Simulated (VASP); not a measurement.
# Tl3Zn (Fm-3m) in VASP: a series of runs

Tl3Zn is run at these levels: LDA; tasks: single point, relaxation of cell and atoms.

All numbers are computed with VASP 6.6.1; they aren't measurements. Logs are shortened: lines on timing, memory, paths and dates and some standing lists are left out, and cuts for length are marked.

## Step 1: The cell of the first run

It takes space group Fm-3m (No. 225, cubic). Conventional cell: a = 7.199 Å, b = 7.199 Å, c = 7.199 Å, α = 90.00°, β = 90.00°, γ = 90.00°. Within 4.1 Å of Zn (site symmetry m-3m) lie 14 Tl at 3.12 to 3.60 Å. Within 4.1 Å of Tl (site symmetry m-3m) lie 8 Tl at 3.12 Å and 6 Zn at 3.60 Å. Tl (site symmetry -43m) has 4 Zn at 3.12 Å and 10 Tl at 3.12 to 3.60 Å within 4.1 Å.

## Step 2: Single point, LDA

INCAR reads:

```
SYSTEM = Tl3Zn
ALGO = Normal ; EDIFF = 1E-7
ENCUT = 520 ; GGA = CA
ISIF = 2 ; ISMEAR = 1
LASPH = .TRUE. ; LCHARG = .FALSE.
LREAL = .FALSE. ; LWAVE = .FALSE.
NBANDS = 34 ; NELM = 60
PREC = Accurate ; SIGMA = 0.3
```

KPOINTS reads:

```
k-points
0
G
  4 4 4
  0 0 0
```

POSCAR reads:

```
Tl3Zn
1.0
    5.0903026575      0.0000000000      0.0000000000
    2.5451513287      4.4083314143      0.0000000000
    2.5451513287      1.4694438048      4.1562147157
Zn Tl
1 3
Direct
    0.0000000000      0.0000000000      0.0000000000
    0.5000000000      0.5000000000      0.5000000000
    0.2500000000      0.2500000000      0.2500000000
    0.7500000000      0.7500000000      0.7500000000
```

Potentials or basis: VASP PAW LDA potentials, release 64 (Zn, Tl_d).

Command:

```console
> cat potpaw_LDA.64/Zn/POTCAR potpaw_LDA.64/Tl_d/POTCAR > POTCAR
> mpirun -np 1 vasp_std > vasp.out
```

OUTCAR:

```text
SYSTEM = Tl3Zn
   EDIFF = 1E-7
   ENCUT = 520
   GGA = CA
   ISIF = 2
   ISMEAR = 1
   LASPH = .TRUE.
   LREAL = .FALSE.
   NELM = 60
   PREC = Accurate

 ion  position               nearest neighbor table
   1  0.000  0.000  0.000-   4 3.12   3 3.12   3 3.12   4 3.12   3 3.12   4 3.12   4 3.12   3 3.12

   2  0.500  0.500  0.500-   3 3.12   4 3.12   4 3.12   3 3.12   3 3.12   4 3.12   3 3.12   4 3.12

   3  0.250  0.250  0.250-   1 3.12   2 3.12   2 3.12   1 3.12   1 3.12   2 3.12   1 3.12   2 3.12
                             4 3.60   4 3.60   4 3.60   4 3.60   4 3.60   4 3.60
   4  0.750  0.750  0.750-   2 3.12   1 3.12   1 3.12   2 3.12   1 3.12   2 3.12   2 3.12   1 3.12
                             3 3.60   3 3.60   3 3.60   3 3.60   3 3.60   3 3.60

  LATTYP: Found a face centered cubic cell.
 ALAT       =     7.1987750547

  Lattice vectors:

 A1 = (   5.0903026575,   0.0000000000,   0.0000000000)
 A2 = (   2.5451513287,   4.4083314143,   0.0000000000)
 A3 = (   2.5451513287,   1.4694438048,   4.1562147157)

Analysis of symmetry for initial positions (statically):
=====================================================================
 Subroutine PRICEL returns:
 Original cell was already a primitive cell.

 Routine SETGRP: Setting up the symmetry group for a
 face centered cubic supercell.

 Subroutine GETGRP returns: Found 48 space group operations
 (whereof 48 operations were pure point group operations)
 out of a pool of 48 trial point group operations.

The static configuration has the point symmetry O_h .

Analysis of symmetry for dynamics (positions and initial velocities):
=====================================================================
 Subroutine PRICEL returns:
 Original cell was already a primitive cell.

 Routine SETGRP: Setting up the symmetry group for a
 face centered cubic supercell.

 Subroutine GETGRP returns: Found 48 space group operations
 (whereof 48 operations were pure point group operations)
 out of a pool of 48 trial point group operations.

The dynamic configuration has the point symmetry O_h .

 Subroutine INISYM returns: Found 48 space group operations
 (whereof 48 operations are pure point group operations),
 and found     1 'primitive' translations

----------------------------------------------------------------------------------------
[... 78 lines left out ...]
   ENCUT  =  520.0 eV  38.22 Ry    6.18 a.u.   9.46  9.46  9.46*2*pi/ulx,y,z
   NELM   =     60;   NELMIN=  2; NELMDL= -5     # of ELM steps
   EDIFF  = 0.1E-06   stopping-criterion for ELM
   LREAL  =      F    real-space projection
   EDIFFG = 0.1E-05   stopping-criterion for IOM
   NSW    =      0    number of steps for IOM
   IBRION =     -1    ionic relax: 0-MD 1-quasi-New 2-CG
   NFREE  =      0    steps in history (QN), initial steepest desc. (CG)
   ISIF   =      2    stress and relaxation
   ISYM   =      2    0-nonsym 1-usesym 2-fastsym
   POTIM  = 0.5000    time-step for ionic-motion
   TEBEG  =    0.0;   TEEND  =   0.0 temperature during run
   PSTRESS=    0.0 pullay stress
   NELECT =      51.0000    total number of electrons
   NUPDOWN=      -1.0000    fix difference up-down
   EMIN   =  10.00;   EMAX   =-10.00  energy-range for DOS
   EFERMI =   0.00;   METHOD = LEGACY
   ISMEAR =     1;   SIGMA  =   0.30  broadening in eV -4-tet -1-fermi 0-gaus
   EFERMI_NEDOS =   21; number of points for ismear=-14 and -15
   IALGO  =     38    algorithm
   IMIX   =      4    mixing-type and parameters
     AMIX     =   0.40;   BMIX     =  1.00
     AMIX_MAG =   1.60;   BMIX_MAG =  1.00
  volume/ion in A,a.u.               =      23.32       157.34
  Fermi-wavevector in a.u.,A,eV,Ry     =   1.338730  2.529833 24.384329  1.792198
  Thomas-Fermi vector in A             =   2.467177
   LORBIT       =      0    0 simple, 1 ext, 2 COOP (PROOUT), +10 PAW based schemes
   GGA     = CA    functional components
   LHFCALC =     F    Hartree Fock is set to
   AEXX    =    0.0000 exact exchange contribution
   IVDW    =     0    specifies the selected vdW correction
   LEPSILON=     F    determine dielectric tensor
   LRPA    =     F    only Hartree local field effects (RPA)
 non-spin polarized calculation
 Methfessel and Paxton  Order N= 1 SIGMA  =   0.30
  energy-cutoff  :      520.00
  volume of cell :       93.26
 maximum number of plane-waves:      2565
 NGX is ok and might be reduce to    40

 number of electron      51.0000023 magnetization

 Free energy of the ion-electron system (eV)
  ---------------------------------------------------
  ext. energy  EPLUGINS =         0.00000000
  ---------------------------------------------------
  free energy    TOTEN  =        -9.71931544 eV

  energy without entropy =       -9.68354793  energy(sigma->0) =       -9.70739293

 E-fermi :   7.0643     XC(G=0): -11.1424

 val. band max:        6.9257768932   @ k =   0.5000   0.0000   0.0000
 cond. band min:       7.1434644769   @ k =  -0.2500   0.5000   0.2500
 fundamental gap:      0.2176875836
 Fermi energy:         7.0643011585

 k-point     1 :       0.0000    0.0000    0.0000
  band No.  band energies     occupation
      1      -5.4622      2.00000
      2      -5.4622      2.00000
      3      -5.3176      2.00000
      4      -5.3176      2.00000
      5      -5.3176      2.00000
      6      -5.1052      2.00000
[... 285 lines left out ...]
     33      14.1607      0.00000
     34      14.3189      0.00000

------------------------ aborting loop because EDIFF is reached ----------------------------------------

  FORCE on cell =-STRESS in cart. coord.  units (eV):
  Direction    XX          YY          ZZ          XY          YZ          ZX
  --------------------------------------------------------------------------------------
  -------------------------------------------------------------------------------------
  Total        1.2666493      1.2666493      1.2666493     -0.0000000      0.0000000     -0.0000000
  in kB       21.7596116     21.7596116     21.7596116     -0.0000000      0.0000000     -0.0000000
  external PRESSURE =      21.7596116 kB  Pullay stress =       0.0000000 kB

 VOLUME and BASIS-vectors are now :
 -----------------------------------------------------------------------------
  energy-cutoff  :      520.00
  volume of cell :       93.26
      direct lattice vectors                 reciprocal lattice vectors
     5.090302657  0.000000000  0.000000000     0.196451973 -0.113421599 -0.080201182
     2.545151329  4.408331414  0.000000000     0.000000000  0.226843199 -0.080201182
     2.545151329  1.469443805  4.156214716     0.000000000  0.000000000  0.240603546

 POSITION                                       TOTAL-FORCE (eV/Angst)
 -----------------------------------------------------------------------------------
      0.00000      0.00000      0.00000         0.000000      0.000000      0.000000
      5.09030      2.93889      2.07811         0.000000      0.000000      0.000000
      2.54515      1.46944      1.03905        -0.000000      0.000000      0.000000
      7.63545      4.40833      3.11716         0.000000     -0.000000     -0.000000
 -----------------------------------------------------------------------------------
    total drift:                                0.000000     -0.000000     -0.000000

  FREE ENERGIE OF THE ION-ELECTRON SYSTEM (eV)
  ---------------------------------------------------
  free  energy   TOTEN  =        -9.7193154366 eV

  energy  without entropy=       -9.6835479259  energy(sigma->0) =       -9.70739293
```

OSZICAR:

```text
N       E                     dE             d eps       ncg     rms          rms(c)
DAV:   1     0.362988548255E+03    0.36299E+03   -0.25912E+04   544   0.166E+03
DAV:   2     0.746291247229E+01   -0.35553E+03   -0.34206E+03   546   0.379E+02
DAV:   3    -0.968585015575E+01   -0.17149E+02   -0.16882E+02   612   0.843E+01
DAV:   4    -0.995449243443E+01   -0.26864E+00   -0.26824E+00   596   0.907E+00
DAV:   5    -0.995801547229E+01   -0.35230E-02   -0.35228E-02   586   0.118E+00    0.750E+00
DAV:   6    -0.975636106818E+01    0.20165E+00   -0.59337E-01   608   0.100E+01    0.493E+00
DAV:   7    -0.972339893599E+01    0.32962E-01   -0.10459E-01   602   0.313E+00    0.207E+00
DAV:   8    -0.971993168719E+01    0.34672E-02   -0.81158E-03   632   0.112E+00    0.303E-01
DAV:   9    -0.971933396264E+01    0.59772E-03   -0.32519E-03   556   0.364E-01    0.265E-02
DAV:  10    -0.971931713611E+01    0.16827E-04   -0.12740E-04   638   0.146E-01    0.172E-02
DAV:  11    -0.971931525597E+01    0.18801E-05   -0.21986E-05   656   0.591E-02    0.363E-03
DAV:  12    -0.971931543586E+01   -0.17988E-06   -0.15724E-06   540   0.926E-03    0.797E-04
DAV:  13    -0.971931543662E+01   -0.76398E-09   -0.75496E-08   290   0.295E-03
   1 F= -.97193154E+01 E0= -.97073929E+01  d E =-.357675E-01
```

stdout:

```text
POSCAR found type information on POSCAR ZnTl
 POSCAR found :  2 types and       4 ions
 scaLAPACK will be used
 LDA part: xc-table for (Slater(with rela. corr.)+CA(PZ))
 , standard interpolation
 POSCAR, INCAR and KPOINTS ok, starting setup
 FFT: planning ... GRIDC
 FFT: planning ... GRID_SOFT
 FFT: planning ... GRID
 WAVECAR not read
 entering main loop
```

Wall time 24 s (1 thread of Intel Xeon 8481C, shared host); peak memory 0.2 GiB.

Results:

```yaml
Free_energy: -9.7193 eV
Pressure: 2.2 GPa
Band_gap_on_the_k_mesh: zero (an odd number of electrons rules out a gap without spin polarisation)
```

Levels at points of the mesh, in eV from the Fermi level:
```tsv
k point	band 21	band 22	band 23	band 24	band 25	band 26	band 27	band 28	band 29	band 30
(0.00, 0.00, 0.00)	-7.59	-4.05	-2.96	0.37	0.37	0.37	0.65	0.81	0.81	0.81
(0.50, 0.00, 0.00)	-7.60	-7.37	-3.82	-2.34	-0.79	-0.79	-0.14	-0.14	3.64	3.68
(0.50, 0.50, 0.00)	-7.60	-7.21	-5.08	-3.49	-3.49	-3.42	5.01	5.15	5.40	5.40
```

Caveat: the k points lie up to 0.38 Å⁻¹ apart, too coarse for converged energies and pressures of a metal; spin-orbit coupling is left out, which moves the levels of the heavy elements.

## Step 3: Relaxation of cell and atoms, LDA, target pressure -2 GPa, at which the enthalpy is minimised

This run uses another cell than the first one, of 28.12 Å³/atom.

INCAR reads:

```
SYSTEM = Tl3Zn
PREC = Accurate
ENCUT = 600
EDIFF = 1E-6
ISMEAR = 1
SIGMA = 0.3
LREAL = .FALSE.
LASPH = .TRUE.
NELM = 100
ALGO = Normal
ISIF = 3
LWAVE = .FALSE.
LCHARG = .FALSE.
GGA = CA
IBRION = 2
NSW = 80
EDIFFG = -0.01
PSTRESS = -20.0
```

KPOINTS reads:

```
Automatic mesh
0
G
  4 4 4
  0 0 0
```

POSCAR reads:

```
Tl3Zn
1.0
    5.4180300000      0.0000000000      0.0000000000
    2.7090150000      4.6921516185      0.0000000000
    2.7090150000      1.5640505395      4.4238029704
Zn Tl
1 3
Direct
    0.0000000000      0.0000000000      0.0000000000
    0.5000000000      0.5000000000      0.5000000000
    0.2500000000      0.2500000000      0.2500000000
    0.7500000000      0.7500000000      0.7500000000
```

Potentials or basis: VASP PAW LDA potentials, release 64 (Zn, Tl_d).

Command:

```console
> cat potpaw_LDA.64/Zn/POTCAR potpaw_LDA.64/Tl_d/POTCAR > POTCAR
> mpirun -np 1 vasp_std > vasp.out
```

It took 44 s on 1 thread of Intel Xeon 8481C, shared host; peak memory 0.27 GiB.

Results (log left out):

| Quantity | Value |
| --- | --- |
| Free energy | -9.7155 eV |
| Relaxed volume | 25.63 Å³/atom |
| Relaxed cell | a = 5.254 Å, b = 5.254 Å, c = 5.254 Å, α = 60.00°, β = 60.00°, γ = 60.00° |
| Space group after relaxing (to 0.1 Å) | Fm-3m (No. 225) |
| Energy change on relaxing (the run minimises the enthalpy) | -49.6 meV/atom |
| Ionic steps | 3 |
| Pressure after relaxing | -2.0 GPa |
| Band gap on the k mesh | zero (an odd number of electrons rules out a gap without spin polarisation) |

The path:
```
step  energy change (eV)  largest force (eV/Å)  pressure (GPa)  volume (Å³)
   1              0.0000                0.0000           -4.21       112.46
   2             -0.1400                0.0000           -2.99       106.28
   3             -0.1985                0.0000           -2.00       102.53
```

Final structure:
```
Zn Tl
1.0
     5.25360    0.00000    0.00000
     2.62680    4.54975    0.00000
     2.62680    1.51658    4.28955
Zn Tl
1 3
Cartesian
  2.6268 1.5166 4.2895
  5.2536 3.0332 2.1448
  2.6268 1.5166 1.0724
  7.8804 4.5498 3.2172
```

Levels at points of the mesh, in eV from the Fermi level:
| k point | band 22 | band 23 | band 24 | band 25 | band 26 | band 27 | band 28 | band 29 |
| --- | --- | --- | --- | --- | --- | --- | --- | --- |
| (0.00, 0.00, 0.00) | -4.18 | -3.11 | 0.14 | 0.47 | 0.47 | 0.47 | 0.86 | 0.86 |
| (0.50, 0.00, 0.00) | -7.14 | -3.96 | -2.39 | -0.60 | -0.60 | 0.01 | 0.01 | 3.29 |
| (0.50, 0.50, 0.00) | -6.94 | -5.12 | -3.38 | -3.02 | -3.02 | 4.49 | 4.65 | 5.07 |

Caveat: the cell is relaxed towards a set pressure, so the run minimises the enthalpy, not the energy; spin-orbit coupling is left out, which moves the levels of the heavy elements.

## Step 4: Single point, LDA

This run uses another cell than the first one, of 22.26 Å³/atom.

INCAR reads:

```
PREC = Accurate
ENCUT = 520
EDIFF = 1E-6
ISMEAR = 1
SIGMA = 0.3
LREAL = F
LASPH = T
NELM = 80
ALGO = Normal
ISIF = 2
LWAVE = F
LCHARG = F
NBANDS = 34
```

KPOINTS reads:

```
regular mesh
0
Gamma
  4 4 4
```

POSCAR reads:

```
Tl3Zn
1.0
    5.0119217751      0.0000000000      0.0000000000
    2.5059608875      4.3404515790      0.0000000000
    2.5059608875      1.4468171930      4.0922169932
Zn Tl
1 3
Direct
    0.0000000000      0.0000000000      0.0000000000
    0.5000000000      0.5000000000      0.5000000000
    0.2500000000      0.2500000000      0.2500000000
    0.7500000000      0.7500000000      0.7500000000
```

Command:

```console
> cat potpaw_LDA.64/Zn/POTCAR potpaw_LDA.64/Tl_d/POTCAR > POTCAR
> mpirun -np 1 vasp_std > vasp.out
```

Run time: 30 s. Hardware: 1 thread of AMD EPYC 7R32 (Zen 2), shared host; peak memory 0.17 GiB.

The run converged. Its results:

```
Free energy            : -9.6205 eV
Pressure               : 5.3 GPa
Band gap on the k mesh : zero (an odd number of electrons rules out a gap without spin polarisation)
```

Levels at points of the mesh, in eV from the Fermi level:
| k point | band 23 | band 24 | band 25 | band 26 | band 27 | band 28 |
| --- | --- | --- | --- | --- | --- | --- |
| (0.00, 0.00, 0.00) | -2.90 | 0.32 | 0.32 | 0.32 | 0.79 | 0.79 |
| (0.50, 0.00, 0.00) | -3.75 | -2.32 | -0.89 | -0.89 | -0.22 | -0.22 |
| (0.50, 0.50, 0.00) | -5.07 | -3.75 | -3.75 | -3.43 | 5.28 | 5.40 |

Caveat: the k points lie up to 0.38 Å⁻¹ apart, too coarse for converged energies and pressures of a metal; spin-orbit coupling is left out, which moves the levels of the heavy elements.

## Step 5: Summary

```tsv
task	cell	cutoff (eV)	gap on the mesh (eV)	pressure (GPa)
single point	a = 5.090 Å, angles 60.0°, 4 atoms	520	none	2.2
relaxation of cell and atoms	relaxed to -2 GPa from a = 5.418 Å, angles 60.0°, 4 atoms	600	none	-2.0
single point	a = 5.012 Å, angles 60.0°, 4 atoms	520	none	5.3
```

Alike in all rows: level LDA; potentials or basis VASP PAW LDA potentials, release 64 (Zn, Tl_d); no spin polarisation; k mesh 4 × 4 × 4; smearing methfessel-paxton 0.3 eV.

Caveats: some runs use coarse meshes; spin-orbit coupling is left out, which moves the levels of the heavy elements; the cell is relaxed towards a set pressure, so the run minimises the enthalpy, not the energy (at least some runs).

Total energies depend on the potentials used, so only differences within one code and one set of settings carry meaning.

The gap in the log of VASP goes by the Fermi energy; the results here count the filled bands.